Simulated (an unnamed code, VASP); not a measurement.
Two plane-wave programs on Ba2Y3Si4

```
Ba Y Si
1.0
     3.55203    0.00000    0.00000
    -1.77602    3.07615    0.00000
     0.00000    0.00000   33.30306
Ba Y Si
2 3 4
Direct
  0.00000 0.00000 0.60788
  0.00000 0.00000 0.39212
  0.00000 0.00000 0.24964
  0.00000 0.00000 0.75036
  0.33333 0.66667 0.50000
  0.33333 0.66667 0.18558
  0.33333 0.66667 0.68389
  0.33333 0.66667 0.31611
  0.33333 0.66667 0.81442
```

Change from the starting cell: species swapped into the Te2W3Se4 type (P-6m2, No. 187).

Alike in both runs: functional PBE; k mesh 6 × 6 × 1; occupations gaussian, width 0.1 eV; no spin polarisation.

The unnamed code relaxed the structure, and its values are those at the end. VASP's run is a single point on that final structure, the one shown.

```csv
,VASP,unnamed code
version,VASP 6.6.1,unnamed code
potentials or method,"VASP PAW PBE potentials, release 64 (Ba_sv, Y_sv, Si)","scalar-relativistic, plane waves, PAW"
plane-wave cutoff (eV),520,420
valence electrons in the cell,69,69
```

VASP gave:

* gap on the k mesh at the Fermi level (eV): none
* rms of the force components (eV/Å): 0.027

What did the unnamed code give for the same quantities?

gap on the k mesh at the Fermi level (eV): none; rms of the force components (eV/Å): 0.003.

A gap of «none» marks a metal or a gap that the smearing closes.

Spin-orbit coupling is off throughout.

Time and hardware:

|  | unnamed code | VASP |
| --- | --- | --- |
| wall time | 269 s | not given |
| run on | 1 thread | 1 core |
| processor | Intel Xeon at 2.5 GHz (Skylake/Cascade Lake) | Intel Xeon 6975P-C (Granite Rapids) |
| launch command | `dft run input.yaml --threads 1 --pin off --max-ram 2560MiB --backend cpu --events-out ev --progress --plain --runs-dir out` | `mpirun -np 1 vasp_std > vasp.out` |

Each time is that of a single run on a host shared with other jobs, which can slow it. The unnamed code's time covers its whole relaxation, of 13 steps. The unnamed code was a development build. These times show the scale of the cost.
